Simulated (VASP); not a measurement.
Pd: relaxation of cell and atoms with PBE

Crystal: Pd.

```
CELL_PARAMETERS angstrom
0.00000 1.97107 1.97107
1.97107 0.00000 1.97107
1.97107 1.97107 0.00000
ATOMIC_POSITIONS crystal
Pd 0.00000 0.00000 0.00000
```

```yaml
Program: VASP 6.6.1
Task: relaxation of cell and atoms
Functional: PBE
Potentials_or_basis: VASP PAW PBE potentials, release 64 (Pd)
Cutoff: 500 eV
k_mesh: 20 × 20 × 20
Occupations: fermi-dirac, width 0.15 eV
Spin: no spin polarisation
Dipole_correction: no
Further_INCAR_settings: ALGO = Normal; EDIFF = 1e-07; IBRION = 2; EDIFFG = -0.001; NSW = 80; ISIF = 3
```

| Item | Value |
| --- | --- |
| Relaxed volume | 15.36 Å³/atom |
| Relaxed cell | a = 2.790 Å, b = 2.790 Å, c = 2.790 Å, α = 60.00°, β = 60.00°, γ = 60.00° |
| Space group after relaxing (to 0.1 Å) | Fm-3m (No. 225) |
| Energy gained by relaxing | 0.1 meV/atom |
| Ionic steps | 3 |
| Pressure after relaxing | 0.0 GPa |
| Band gap on the k mesh | zero (bands 5 and 6 overlap by 1.49 eV) |

Final structure:
```xyz
1
Lattice="0.0000 1.9731 1.9731 1.9731 0.0000 1.9731 1.9731 1.9731 0.0000" Properties=species:S:1:pos:R:3 pbc="T T T"
Pd    0.0000    0.0000    0.0000
```

Levels at points of the mesh, in eV from the Fermi level:
```tsv
k point	band 1	band 2	band 3	band 4	band 5	band 6	band 7	band 8	band 9
(0.00, 0.00, 0.00)	-6.88	-2.71	-2.71	-2.71	-1.21	-1.21	17.11	21.65	21.65
(0.50, 0.00, 0.00)	-5.04	-2.76	-2.76	-0.09	-0.09	1.05	6.95	16.46	20.65
(0.50, 0.50, 0.00)	-5.11	-4.84	-0.12	0.21	0.21	3.30	10.30	12.93	12.93
```

Run time: 74 s on 1 thread of Intel Xeon 8481C, with other jobs on the host, peak memory 0.16 GiB.

PBE usually gives volumes a little too large and moduli too small. Zero-point motion and thermal expansion aren't in these numbers.
